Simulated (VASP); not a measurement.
# Ti3S in VASP: single point with PBE

Aim: the single point of Ti3S with PBE.

Program: VASP 6.6.1. These are calculated values, not measurements. Logs are shortened: lines on timing, memory, paths and dates and some standing lists are left out, and cuts for length are marked.

**1. The cell of the first run**

The cell holds a slab with vacuum, 4 atoms: a = 2.908 Å, b = 2.908 Å, c = 19.306 Å, α = 90.00°, β = 90.00°, γ = 90.00°.

**2. Single point, PBE**

The input, INCAR:

```
ALGO = Normal ; DIPOL = 0.5 0.5 0.358
EDIFF = 1E-6 ; ENCUT = 400
GGA = PE ; GGA_COMPAT = False
IDIPOL = 3 ; ISIF = 2
ISMEAR = 0 ; LASPH = True
LCHARG = False ; LDIPOL = True
LREAL = False ; LWAVE = False
NBANDS = 29 ; NELM = 120
NELMDL = -8 ; PREC = Accurate
SIGMA = 0.1
```

The input, KPOINTS:

```
k-points
0
Gamma
  9 9 1
```

The input, POSCAR:

```
Ti3S
1.0
    2.9075446938      0.0000000000      0.0000000000
    0.0000000000      2.9075446938      0.0000000000
    0.0000000000      0.0000000000     19.3059826608
Ti S
3 1
Direct
    0.5000000000      0.5000000000      0.2071896609
    0.0000000000      0.0000000000      0.3057583584
    0.5000000000      0.5000000000      0.4043297250
    0.6666666667      0.6666666667      0.5150363500
```

Potentials or basis: VASP PAW PBE potentials, release 64 (Ti_sv, S).

The run is started by

```bash
cat potpaw_PBE.64/Ti_sv/POTCAR potpaw_PBE.64/S/POTCAR > POTCAR
mpirun -np 1 vasp_std > vasp.out
```

OUTCAR:

```text
EDIFF = 1E-6
   ENCUT = 400
   GGA = PE
   ISIF = 2
   ISMEAR = 0
   LASPH = True
   LREAL = False
   NELM = 120
   NELMDL = -8
   PREC = Accurate

 ion  position               nearest neighbor table
   1  0.500  0.500  0.207-   2 2.80   2 2.80   2 2.80   2 2.80
   2  0.000  0.000  0.306-   1 2.80   1 2.80   1 2.80   1 2.80   3 2.80   3 2.80   3 2.80   3 2.80

   3  0.500  0.500  0.404-   4 2.24   2 2.80   2 2.80   2 2.80   2 2.80
   4  0.667  0.667  0.515-   3 2.24

  LATTYP: Found a simple tetragonal cell.
 ALAT       =     2.9075446938
 C/A-ratio  =     6.6399607552

  Lattice vectors:

 A1 = (   2.9075446938,   0.0000000000,   0.0000000000)
 A2 = (   0.0000000000,   2.9075446938,   0.0000000000)
 A3 = (   0.0000000000,   0.0000000000,  19.3059826608)

Analysis of symmetry for initial positions (statically):
=====================================================================
 Subroutine PRICEL returns:
 Original cell was already a primitive cell.

 Routine SETGRP: Setting up the symmetry group for a
 simple tetragonal supercell.

 Subroutine GETGRP returns: Found  2 space group operations
 (whereof  2 operations were pure point group operations)
 out of a pool of 16 trial point group operations.

The static configuration has the point symmetry C_1h.

Analysis of symmetry for dynamics (positions and initial velocities):
=====================================================================
 Subroutine PRICEL returns:
 Original cell was already a primitive cell.

 Routine SETGRP: Setting up the symmetry group for a
 simple tetragonal supercell.

 Subroutine GETGRP returns: Found  2 space group operations
 (whereof  2 operations were pure point group operations)
 out of a pool of 16 trial point group operations.

The dynamic configuration has the point symmetry C_1h.

 Subroutine INISYM returns: Found  2 space group operations
 (whereof  2 operations are pure point group operations),
 and found     1 'primitive' translations

----------------------------------------------------------------------------------------

                                     Primitive cell

  volume of cell :     163.2092

  direct lattice vectors                    reciprocal lattice vectors
     2.907544694  0.000000000  0.000000000     0.343932804  0.000000000  0.000000000
     0.000000000  2.907544694  0.000000000     0.000000000  0.343932804  0.000000000
     0.000000000  0.000000000 19.305982661     0.000000000  0.000000000  0.051797415

  length of vectors
[... 93 lines left out ...]
   POTIM  = 0.5000    time-step for ionic-motion
   TEBEG  =    0.0;   TEEND  =   0.0 temperature during run
   PSTRESS=    0.0 pullay stress
   NELECT =      42.0000    total number of electrons
   NUPDOWN=      -1.0000    fix difference up-down
   EMIN   =  10.00;   EMAX   =-10.00  energy-range for DOS
   EFERMI =   0.00;   METHOD = LEGACY
   ISMEAR =     0;   SIGMA  =   0.10  broadening in eV -4-tet -1-fermi 0-gaus
   EFERMI_NEDOS =   21; number of points for ismear=-14 and -15
   IALGO  =     38    algorithm
   IMIX   =      4    mixing-type and parameters
     AMIX     =   0.40;   BMIX     =  1.00
     AMIX_MAG =   1.60;   BMIX_MAG =  1.00
  volume/ion in A,a.u.               =      40.80       275.35
  Fermi-wavevector in a.u.,A,eV,Ry     =   1.041301  1.967774 14.752908  1.084308
  Thomas-Fermi vector in A             =   2.175916
   LORBIT       =      0    0 simple, 1 ext, 2 COOP (PROOUT), +10 PAW based schemes
   GGA     = PE    functional components
   LHFCALC =     F    Hartree Fock is set to
   AEXX    =    0.0000 exact exchange contribution
   IVDW    =     0    specifies the selected vdW correction
   LEPSILON=     F    determine dielectric tensor
   LRPA    =     F    only Hartree local field effects (RPA)
 non-spin polarized calculation
 Gauss-broadening in eV      SIGMA  =   0.10
  energy-cutoff  :      400.00
  volume of cell :      163.21
 maximum number of plane-waves:      2987
   NGX =  9   NGY =  9   NGZ = 63

 dipolmoment           0.000000      0.000000     -0.203436 electrons x Angstroem

 number of electron      42.0000023 magnetization

 dipolmoment           0.000000      0.000000      0.089737 electrons x Angstroem

 Free energy of the ion-electron system (eV)
  ---------------------------------------------------
  ext. energy  EPLUGINS =         0.00000000
  ---------------------------------------------------
  free energy    TOTEN  =       -26.67242775 eV

  energy without entropy =      -26.63522185  energy(sigma->0) =      -26.65382480

 E-fermi :   0.5963     XC(G=0):  -5.6376

 val. band max:        0.5877784823   @ k =   0.3333   0.0000   0.0000
 cond. band min:       0.6183274220   @ k =  -0.4444   0.4444   0.0000
 fundamental gap:      0.0305489396
 Fermi energy:         0.5963354440

 k-point     1 :       0.0000    0.0000    0.0000
  band No.  band energies     occupation
      1     -56.2033      2.00000
      2     -56.0259      2.00000
      3     -55.7080      2.00000
      4     -32.6341      2.00000
      5     -32.3796      2.00000
      6     -32.2474      2.00000
[... 757 lines left out ...]
     28       3.8785      0.00000
     29       3.9271      0.00000

 [... further k-points ...]

------------------------ aborting loop because EDIFF is reached ----------------------------------------

 vacuum level on the upper side and lower side of the slab       (xc-potential included)         0.767        -1.151

  FORCE on cell =-STRESS in cart. coord.  units (eV):
  Direction    XX          YY          ZZ          XY          YZ          ZX
  --------------------------------------------------------------------------------------
  -------------------------------------------------------------------------------------
  Total       -0.4639567     -0.4639567      1.2248108      0.2654466      1.1299041      1.1299028
  in kB       -4.5545279     -4.5545279     12.0236101      2.6058116     11.0919381     11.0919263
  external PRESSURE =       0.9715181 kB  Pullay stress =       0.0000000 kB

 VOLUME and BASIS-vectors are now :
 -----------------------------------------------------------------------------
  energy-cutoff  :      400.00
  volume of cell :      163.21
      direct lattice vectors                 reciprocal lattice vectors
     2.907544694  0.000000000  0.000000000     0.343932804  0.000000000  0.000000000
     0.000000000  2.907544694  0.000000000     0.000000000  0.343932804  0.000000000
     0.000000000  0.000000000 19.305982661     0.000000000  0.000000000  0.051797415

 POSITION                                       TOTAL-FORCE (eV/Angst)
 -----------------------------------------------------------------------------------
      1.45377      1.45377      4.00000         0.030247      0.030247      0.067535
      0.00000      0.00000      5.90297        -0.097274     -0.097274     -0.934941
      1.45377      1.45377      7.80598        -0.429867     -0.429867      0.865104
      1.93836      1.93836      9.94328         0.496894      0.496894      0.002302
 -----------------------------------------------------------------------------------
    total drift:                               -0.000230     -0.000230      0.000601

  FREE ENERGIE OF THE ION-ELECTRON SYSTEM (eV)
  ---------------------------------------------------
  free  energy   TOTEN  =       -26.6724277549 eV

  energy  without entropy=      -26.6352218482  energy(sigma->0) =      -26.65382480

 vacuum level on the upper side and lower side of the slab         6.133         4.131
```

OSZICAR:

```text
N       E                     dE             d eps       ncg     rms          rms(c)
DAV:   1     0.439901182305E+03    0.43990E+03   -0.20330E+04  1618   0.122E+03
DAV:   2     0.314872326150E+02   -0.40841E+03   -0.39841E+03  1568   0.408E+02
DAV:   3    -0.230837248474E+02   -0.54571E+02   -0.53528E+02  2563   0.130E+02
[... 23 lines left out ...]
DAV:  27    -0.266724074594E+02   -0.26610E-04   -0.44719E-06  1391   0.932E-03    0.678E-03
DAV:  28    -0.266724196184E+02   -0.12159E-04   -0.11995E-06   998   0.679E-03    0.465E-03
DAV:  29    -0.266724242589E+02   -0.46405E-05   -0.11185E-06   992   0.468E-03    0.181E-03
DAV:  30    -0.266724270970E+02   -0.28381E-05   -0.30850E-07   916   0.317E-03    0.766E-04
DAV:  31    -0.266724277549E+02   -0.65786E-06   -0.13110E-07   823   0.181E-03
   1 F= -.26672428E+02 E0= -.26653825E+02  d E =-.372059E-01
```

stdout:

```text
POSCAR found type information on POSCAR TiS
 POSCAR found :  2 types and       4 ions
 scaLAPACK will be used
 LDA part: xc-table for (Slater+PW92), standard interpolation
 POSCAR, INCAR and KPOINTS ok, starting setup
 FFT: planning ... GRIDC
 FFT: planning ... GRID_SOFT
 FFT: planning ... GRID
 WAVECAR not read
 entering main loop
```

Run time: 99 s. Hardware: 1 thread of Intel Xeon 8481C, shared host; peak memory 0.25 GiB.

Results:

* Free energy: -26.6724 eV
* Largest force: 1.057 eV/Å
* Band gap on the k mesh: zero (bands 21 and 22 overlap by 0.68 eV)

Forces in eV/Å, atoms in the order of the input:
```
Ti   0.030  0.030  0.068
Ti  -0.097 -0.097 -0.935
Ti  -0.430 -0.430  0.865
S    0.497  0.497  0.002
```

The gap in the log of VASP goes by the Fermi energy; the results here count the filled bands.